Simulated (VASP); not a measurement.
# AlGaN2 (P3m1) in VASP: notebook

The runs below take AlGaN2 through single point, relaxation of cell and atoms, with LDA.

All numbers are computed with VASP 6.6.1; they aren't measurements. Logs are shortened: lines on timing, memory, paths and dates and some standing lists are left out, and cuts for length are marked.

### 1 The cell of the first run

It takes space group P3m1 (No. 156, trigonal). The conventional cell has a = 3.120 Å, b = 3.120 Å, c = 10.097 Å, α = 90.00°, β = 90.00°, γ = 120.00°. Al (site symmetry 3m) has 4 N at 1.88 to 1.89 Å within 2.5 Å. Within 2.5 Å of Al (site symmetry 3m) lie 4 N at 1.88 to 1.89 Å. Ga (site symmetry 3m) has 4 N at 1.91 to 1.94 Å within 2.5 Å. Ga (site symmetry 3m) has 4 N at 1.91 to 1.94 Å within 2.5 Å. N (site symmetry 3m) has 4 Ga at 1.91 to 1.94 Å within 2.5 Å. Within 2.5 Å of N (site symmetry 3m) lie 3 Al at 1.89 Å and 1 Ga at 1.94 Å. Within 2.5 Å of N (site symmetry 3m) lie 4 Al at 1.88 to 1.89 Å. N (site symmetry 3m) has 1 Al at 1.88 Å and 3 Ga at 1.91 Å within 2.5 Å.

### 2 Single point, LDA

File INCAR:

```
SYSTEM = AlGaN2
PREC     = Accurate       ! precision mode
ENCUT    = 520            ! plane-wave cutoff, eV
EDIFF    = 1E-6           ! SCF threshold, eV
ISMEAR   = 0              ! smearing method
SIGMA    = 0.01           ! smearing width, eV
LREAL    = .False.        ! projectors in reciprocal space
LASPH    = .True.         ! aspherical terms in the spheres
NELM     = 100            ! most SCF steps
ALGO     = Normal         ! electronic algorithm
ISIF     = 2              ! what is computed and relaxed
LWAVE    = .False.        ! write WAVECAR
LCHARG   = .False.        ! write CHGCAR
GGA      = CA             ! functional
NBANDS   = 36             ! bands
```

File KPOINTS:

```
regular mesh
0
Gamma
  8 8 3
  0 0 0
```

File POSCAR:

```
AlGaN2
1.0
    3.1197559489      0.0000000000      0.0000000000
   -1.5598779744      2.7017879054      0.0000000000
    0.0000000000      0.0000000000     10.0972954652
Al Ga N
2 2 4
Direct
    0.3333333333      0.6666666667      0.5075920659
    0.6666666667      0.3333333333      0.7515840457
    0.3333333333      0.6666666667      0.0024960037
    0.6666666667      0.3333333333      0.2582251128
    0.3333333333      0.6666666667      0.1944693457
    0.6666666667      0.3333333333      0.4507386809
    0.3333333333      0.6666666667      0.6940342582
    0.6666666667      0.3333333333      0.9381045670
```

Potentials or basis: VASP PAW LDA potentials, release 64 (Al, Ga_d, N).

Launch:

```bash
cat potpaw_LDA.64/Al/POTCAR potpaw_LDA.64/Ga_d/POTCAR potpaw_LDA.64/N/POTCAR > POTCAR
mpirun -np 1 vasp_std > vasp.out
```

OUTCAR:

```text
SYSTEM = AlGaN2
   PREC = Accurate
   ENCUT = 520
   EDIFF = 1E-6
   ISMEAR = 0
   LREAL = .False.
   LASPH = .True.
   NELM = 100
   ISIF = 2
   GGA = CA

 ion  position               nearest neighbor table
   1  0.333  0.667  0.508-   7 1.88   6 1.89   6 1.89   6 1.89   2 3.05   2 3.05   2 3.05   4 3.10
                             4 3.10   4 3.10
   2  0.667  0.333  0.752-   8 1.88   7 1.89   7 1.89   7 1.89   1 3.05   1 3.05   1 3.05   3 3.11
                             3 3.11   3 3.11
   3  0.333  0.667  0.002-   8 1.91   8 1.91   8 1.91   5 1.94   2 3.11   2 3.11   2 3.11
   4  0.667  0.333  0.258-   5 1.91   5 1.91   5 1.91   6 1.94   1 3.10   1 3.10   1 3.10
   5  0.333  0.667  0.194-   4 1.91   4 1.91   4 1.91   3 1.94
   6  0.667  0.333  0.451-   1 1.89   1 1.89   1 1.89   4 1.94
   7  0.333  0.667  0.694-   1 1.88   2 1.89   2 1.89   2 1.89
   8  0.667  0.333  0.938-   2 1.88   3 1.91   3 1.91   3 1.91

  LATTYP: Found a hexagonal cell.
 ALAT       =     3.1197559489
 C/A-ratio  =     3.2365658182

  Lattice vectors:

 A1 = (   3.1197559489,   0.0000000000,   0.0000000000)
 A2 = (  -1.5598779744,   2.7017879054,   0.0000000000)
 A3 = (   0.0000000000,   0.0000000000,  10.0972954652)

Analysis of symmetry for initial positions (statically):
=====================================================================
 Subroutine PRICEL returns:
 Original cell was already a primitive cell.

 Routine SETGRP: Setting up the symmetry group for a
 hexagonal supercell.

 Subroutine GETGRP returns: Found  6 space group operations
 (whereof  6 operations were pure point group operations)
 out of a pool of 24 trial point group operations.

The static configuration has the point symmetry C_3v.

Analysis of symmetry for dynamics (positions and initial velocities):
=====================================================================
 Subroutine PRICEL returns:
 Original cell was already a primitive cell.

 Routine SETGRP: Setting up the symmetry group for a
 hexagonal supercell.

 Subroutine GETGRP returns: Found  6 space group operations
 (whereof  6 operations were pure point group operations)
 out of a pool of 24 trial point group operations.

The dynamic configuration has the point symmetry C_3v.

 Subroutine INISYM returns: Found  6 space group operations
 (whereof  6 operations are pure point group operations),
 and found     1 'primitive' translations

----------------------------------------------------------------------------------------

                                     Primitive cell

  volume of cell :      85.1093

  direct lattice vectors                    reciprocal lattice vectors
     3.119755949  0.000000000  0.000000000     0.320537893  0.185062639  0.000000000
    -1.559877974  2.701787905  0.000000000     0.000000000  0.370125278  0.000000000
     0.000000000  0.000000000 10.097295465     0.000000000  0.000000000  0.099036421

  length of vectors
     3.119755949  3.119755949 10.097295465     0.370125278  0.370125278  0.099036421

  position of ions in fractional coordinates (direct lattice)
     0.333333333  0.666666667  0.507592066
     0.666666667  0.333333333  0.751584046
     0.333333333  0.666666667  0.002496004
     0.666666667  0.333333333  0.258225113
     0.333333333  0.666666667  0.194469346
     0.666666667  0.333333333  0.450738681
     0.333333333  0.666666667  0.694034258
     0.666666667  0.333333333  0.938104567

  ion indices of the primitive-cell ions
   primitive index   ion index
                 1           1
                 2           2
                 3           3
                 4           4
                 5           5
                 6           6
                 7           7
                 8           8

----------------------------------------------------------------------------------------

 KPOINTS: regular mesh

Automatic generation of k-mesh.
 Grid dimensions read from file:
 generate k-points for:    8    8    3

 Generating k-lattice:

  Cartesian coordinates                     Fractional coordinates (reciprocal lattice)
     0.040067237  0.023132830  0.000000000     0.125000000 -0.000000000  0.000000000
     0.000000000  0.046265660  0.000000000     0.000000000  0.125000000  0.000000000
     0.000000000  0.000000000  0.033012140     0.000000000  0.000000000  0.333333333

  Length of vectors
     0.046265660  0.046265660  0.033012140

  Shift w.r.t. Gamma in fractional coordinates (k-lattice)
     0.000000000  0.000000000  0.000000000

 Subroutine IBZKPT returns following result:
 ===========================================

 Found     25 irreducible k-points:

 Following reciprocal coordinates:
            Coordinates               Weight
  0.000000  0.000000  0.000000      1.000000
  0.125000  0.000000  0.000000      6.000000
  0.250000  0.000000  0.000000      6.000000
  0.375000  0.000000  0.000000      6.000000
  0.500000  0.000000  0.000000      3.000000
  0.125000  0.125000  0.000000      6.000000
[... 16 lines left out ...]
 -0.125000  0.500000  0.333333     12.000000
  0.250000  0.250000  0.333333     12.000000
   k-points           NKPTS =     25   k-points in BZ     NKDIM =     25   number of bands    NBANDS=     36
   number of dos      NEDOS =    301   number of ions     NIONS =      8
   total plane-waves  NPLWV =  46080
   dimension x,y,z NGX =    24 NGY =   24 NGZ =   80
   dimension x,y,z NGXF=    48 NGYF=   48 NGZF=  160
   ions per type =               2   2   4
   NGX,Y,Z   is equivalent  to a cutoff of  12.79, 12.79, 13.17 a.u.
   NGXF,Y,Z  is equivalent  to a cutoff of  25.58, 25.58, 26.34 a.u.
 SYSTEM =  AlGaN2
   PREC   = accura    normal or accurate (medium, high low for compatibility)
   ISTART =      0    job   : 0-new  1-cont  2-samecut
   ICHARG =      2    charge: 1-file 2-atom 10-const
   ISPIN  =      1    spin polarized calculation?
   LNONCOLLINEAR =      F non collinear calculations
   LSORBIT =      F    spin-orbit coupling
   LASPH  =      T    aspherical Exc in radial PAW
   ENCUT  =  520.0 eV  38.22 Ry    6.18 a.u.   5.80  5.80 18.77*2*pi/ulx,y,z
   NELM   =    100;   NELMIN=  2; NELMDL= -5     # of ELM steps
   EDIFF  = 0.1E-05   stopping-criterion for ELM
   LREAL  =      F    real-space projection
   EDIFFG = 0.1E-04   stopping-criterion for IOM
   NSW    =      0    number of steps for IOM
   IBRION =     -1    ionic relax: 0-MD 1-quasi-New 2-CG
   NFREE  =      0    steps in history (QN), initial steepest desc. (CG)
   ISIF   =      2    stress and relaxation
   ISYM   =      2    0-nonsym 1-usesym 2-fastsym
   POTIM  = 0.5000    time-step for ionic-motion
   TEBEG  =    0.0;   TEEND  =   0.0 temperature during run
   PSTRESS=    0.0 pullay stress
   NELECT =      52.0000    total number of electrons
   NUPDOWN=      -1.0000    fix difference up-down
   EMIN   =  10.00;   EMAX   =-10.00  energy-range for DOS
   EFERMI =   0.00;   METHOD = LEGACY
   ISMEAR =     0;   SIGMA  =   0.01  broadening in eV -4-tet -1-fermi 0-gaus
   EFERMI_NEDOS =   21; number of points for ismear=-14 and -15
   IALGO  =     38    algorithm
   IMIX   =      4    mixing-type and parameters
     AMIX     =   0.40;   BMIX     =  1.00
     AMIX_MAG =   1.60;   BMIX_MAG =  1.00
  volume/ion in A,a.u.               =      10.64        71.79
  Fermi-wavevector in a.u.,A,eV,Ry     =   1.389154  2.625120 26.255815  1.929748
  Thomas-Fermi vector in A             =   2.513212
   LORBIT       =      0    0 simple, 1 ext, 2 COOP (PROOUT), +10 PAW based schemes
   GGA     = CA    functional components
   LHFCALC =     F    Hartree Fock is set to
   AEXX    =    0.0000 exact exchange contribution
   IVDW    =     0    specifies the selected vdW correction
   LEPSILON=     F    determine dielectric tensor
   LRPA    =     F    only Hartree local field effects (RPA)
 non-spin polarized calculation
 Gauss-broadening in eV      SIGMA  =   0.01
  energy-cutoff  :      520.00
  volume of cell :       85.11
 maximum number of plane-waves:      2314
 NGX is ok and might be reduce to    24
   NGX = 11   NGY = 11   NGZ = 37

 number of electron      52.0000016 magnetization

 Free energy of the ion-electron system (eV)
  ---------------------------------------------------
  ext. energy  EPLUGINS =         0.00000000
  ---------------------------------------------------
  free energy    TOTEN  =       -60.69890190 eV

  energy without entropy =      -60.69890190  energy(sigma->0) =      -60.69890190

 E-fermi :   6.0078     XC(G=0): -11.8364

 val. band max:        5.9167247370   @ k =   0.0000   0.0000   0.0000
 cond. band min:       8.8974438098   @ k =   0.0000   0.0000   0.0000
 fundamental gap:      2.9807190728
 Fermi energy:         6.0078489827

 k-point     1 :       0.0000    0.0000    0.0000
  band No.  band energies     occupation
      1      -9.9930      2.00000
      2      -9.3396      2.00000
      3      -9.1474      2.00000
      4      -8.2281      2.00000
      5      -7.5296      2.00000
      6      -7.5296      2.00000
[... 28 lines left out ...]
     35      16.2810      0.00000
     36      16.6170      0.00000

 k-point     2 :       0.1250    0.0000    0.0000
  band No.  band energies     occupation
      1      -9.8234      2.00000
      2      -9.2337      2.00000
      3      -9.0118      2.00000
      4      -8.1192      2.00000
      5      -7.4985      2.00000
      6      -7.4952      2.00000
[... 28 lines left out ...]
     35      16.5115      0.00000
     36      16.7227      0.00000

 k-point     3 :       0.2500    0.0000    0.0000
  band No.  band energies     occupation
      1      -9.4354      2.00000
      2      -9.0054      2.00000
      3      -8.6720      2.00000
      4      -7.8341      2.00000
      5      -7.4324      2.00000
      6      -7.4262      2.00000
[... 28 lines left out ...]
     35      16.1110      0.00000
     36      16.5985      0.00000
[... 742 lines left out ...]
 k-point    23 :      -0.1250    0.5000    0.3333
  band No.  band energies     occupation
      1      -9.0818      2.00000
      2      -8.7658      2.00000
      3      -8.1252      2.00000
      4      -7.4384      2.00000
      5      -7.3930      2.00000
      6      -7.2711      2.00000
[... 28 lines left out ...]
     35      15.5136      0.00000
     36      15.9700      0.00000

 k-point    24 :       0.2500    0.2500    0.3333
  band No.  band energies     occupation
      1      -9.0760      2.00000
      2      -8.7614      2.00000
      3      -8.1345      2.00000
      4      -7.4409      2.00000
      5      -7.3663      2.00000
      6      -7.2953      2.00000
[... 28 lines left out ...]
     35      15.2946      0.00000
     36      15.6789      0.00000

 [... further k-points ...]
[... 5 lines left out ...]
  --------------------------------------------------------------------------------------
  -------------------------------------------------------------------------------------
  Total        0.4671016      0.4671016      0.4576984      0.0000000      0.0000000      0.0000000
  in kB        8.7931598      8.7931598      8.6161449      0.0000000      0.0000000      0.0000000
  external PRESSURE =       8.7341548 kB  Pullay stress =       0.0000000 kB

 VOLUME and BASIS-vectors are now :
 -----------------------------------------------------------------------------
  energy-cutoff  :      520.00
  volume of cell :       85.11
      direct lattice vectors                 reciprocal lattice vectors
     3.119755949  0.000000000  0.000000000     0.320537893  0.185062639  0.000000000
    -1.559877974  2.701787905  0.000000000     0.000000000  0.370125278  0.000000000
     0.000000000  0.000000000 10.097295465     0.000000000  0.000000000  0.099036421

 POSITION                                       TOTAL-FORCE (eV/Angst)
 -----------------------------------------------------------------------------------
     -0.00000      1.80119      5.12531         0.000000      0.000000     -0.000204
      1.55988      0.90060      7.58897         0.000000      0.000000     -0.000188
     -0.00000      1.80119      0.02520        -0.000000     -0.000000      0.001243
      1.55988      0.90060      2.60738        -0.000000      0.000000      0.004256
     -0.00000      1.80119      1.96361         0.000000      0.000000     -0.003648
      1.55988      0.90060      4.55124         0.000000      0.000000      0.023927
     -0.00000      1.80119      7.00787         0.000000      0.000000      0.002191
      1.55988      0.90060      9.47232        -0.000000      0.000000     -0.027577
 -----------------------------------------------------------------------------------
    total drift:                               -0.000000     -0.000001     -0.000281

  FREE ENERGIE OF THE ION-ELECTRON SYSTEM (eV)
  ---------------------------------------------------
  free  energy   TOTEN  =       -60.6989018960 eV

  energy  without entropy=      -60.6989018960  energy(sigma->0) =      -60.69890190
```

Run time: 62 s. Hardware: 1 thread of Intel Xeon Platinum 8259CL at 2.50GHz (Skylake/Cascade Lake), shared host; peak memory 0.2 GiB.

What came out:

- Free energy: -60.6989 eV
- Pressure: 0.9 GPa
- Largest force: 0.028 eV/Å
- Band gap on the k mesh: 2.98 eV, direct

Forces on the atoms (eV/Å):
```
Al   0.000  0.000  0.000
Al   0.000  0.000  0.000
Ga   0.000  0.000  0.001
Ga   0.000  0.000  0.004
N    0.000  0.000 -0.004
N    0.000  0.000  0.024
N    0.000  0.000  0.002
N    0.000  0.000 -0.028
```

Levels at points of the mesh, in eV from the valence-band top:
| k point | band 23 | band 24 | band 25 | band 26 | band 27 | band 28 | band 29 | band 30 |
| --- | --- | --- | --- | --- | --- | --- | --- | --- |
| (0.00, 0.00, 0.00) | -0.52 | -0.18 | 0.00 | 0.00 | 2.98 | 4.81 | 5.42 | 5.95 |
| (0.50, 0.00, 0.00) | -1.91 | -1.87 | -1.82 | -1.02 | 4.56 | 4.60 | 5.29 | 5.68 |

A k mesh can miss the band edges.

### 3 Relaxation of cell and atoms, LDA

This run uses another cell than the first one, of 10.91 Å³/atom, 1.026 times its volume.

File INCAR:

```
  PREC = Accurate
  ENCUT = 600
  EDIFF = 1E-7
  ISMEAR = 0
  SIGMA = 0.01
  LREAL = F
  LASPH = T
  NELM = 100
  ALGO = Normal
  ISIF = 3
  LWAVE = F
  LCHARG = F
  GGA = CA
  IBRION = 2
  NSW = 80
  EDIFFG = -0.002
```

File KPOINTS:

```
regular mesh
0
Gamma
  8 8 3
```

File POSCAR:

```
AlGaN2
1.0
    3.1500000000      0.0000000000      0.0000000000
   -1.5750000000      2.7279800219      0.0000000000
    0.0000000000      0.0000000000     10.1600000000
Al Ga N
2 2 4
Direct
    0.3333333333      0.6666666667      0.5098425200
    0.6666666667      0.3333333333      0.7549212600
    0.3333333333      0.6666666667      0.0000000000
    0.6666666667      0.3333333333      0.2549212600
    0.3333333333      0.6666666667      0.1919291300
    0.6666666667      0.3333333333      0.4468503900
    0.3333333333      0.6666666667      0.6968503900
    0.6666666667      0.3333333333      0.9419291300
```

Potentials or basis: VASP PAW LDA potentials, release 64 (Al, Ga_d, N).

Launch:

```bash
cat potpaw_LDA.64/Al/POTCAR potpaw_LDA.64/Ga_d/POTCAR potpaw_LDA.64/N/POTCAR > POTCAR
mpirun -np 1 vasp_std > vasp.out
```

Wall time 11 min (1 thread of Intel Xeon Platinum 8259CL at 2.50GHz (Skylake/Cascade Lake), shared host); peak memory 0.25 GiB.

It converged, with:

| Property | Result |
| --- | --- |
| Free energy | -60.7042 eV |
| Relaxed volume | 10.68 Å³/atom |
| Relaxed cell | a = 3.123 Å, b = 3.123 Å, c = 10.110 Å, α = 90.00°, β = 90.00°, γ = 120.00° |
| Space group after relaxing (to 0.05 Å) | P3m1 (No. 156) |
| Energy gained by relaxing | 10.4 meV/atom |
| Ionic steps | 16 |
| Pressure after relaxing | 0.0 GPa |
| Band gap on the k mesh | 2.95 eV, direct |

The path:
```csv
step,energy change (eV),largest force (eV/Å),pressure (GPa),volume (Å³)
1,0.0000,0.9015,-4.15,87.31
2,-0.0228,0.7534,4.38,83.78
3,-0.0631,0.3506,0.36,85.32
4,-0.0770,0.1840,0.29,85.32
5,-0.0819,0.1400,0.25,85.32
6,-0.0817,0.1477,-0.30,85.55
7,-0.0828,0.0128,-0.02,85.43
8,-0.0828,0.0144,-0.03,85.43
9,-0.0828,0.0069,0.03,85.41
10,-0.0828,0.0057,0.00,85.42
11,-0.0828,0.0057,0.02,85.42
12,-0.0828,0.0030,-0.02,85.43
13,-0.0828,0.0033,0.00,85.43
14,-0.0828,0.0029,-0.01,85.43
15,-0.0828,0.0033,-0.01,85.43
16,-0.0828,0.0019,0.01,85.42
```

Final structure:
```
CELL_PARAMETERS angstrom
3.12347 0.00000 0.00000
-1.56173 2.70500 0.00000
0.00000 0.00000 10.11015
ATOMIC_POSITIONS crystal
Al 0.33333 0.66667 0.50767
Al 0.66667 0.33333 0.75152
Ga 0.33333 0.66667 0.00243
Ga 0.66667 0.33333 0.25829
N 0.33333 0.66667 0.19447
N 0.66667 0.33333 0.45089
N 0.33333 0.66667 0.69403
N 0.66667 0.33333 0.93795
```

Levels at points of the mesh, in eV from the valence-band top:
| k point | band 22 | band 23 | band 24 | band 25 | band 26 | band 27 | band 28 | band 29 | band 30 | band 31 |
| --- | --- | --- | --- | --- | --- | --- | --- | --- | --- | --- |
| (0.00, 0.00, 0.00) | -0.51 | -0.51 | -0.18 | 0.00 | 0.00 | 2.95 | 4.79 | 5.40 | 5.93 | 8.94 |
| (0.50, 0.00, 0.00) | -1.93 | -1.90 | -1.87 | -1.81 | -1.01 | 4.55 | 4.59 | 5.28 | 5.67 | 6.67 |

A k mesh can miss the band edges.
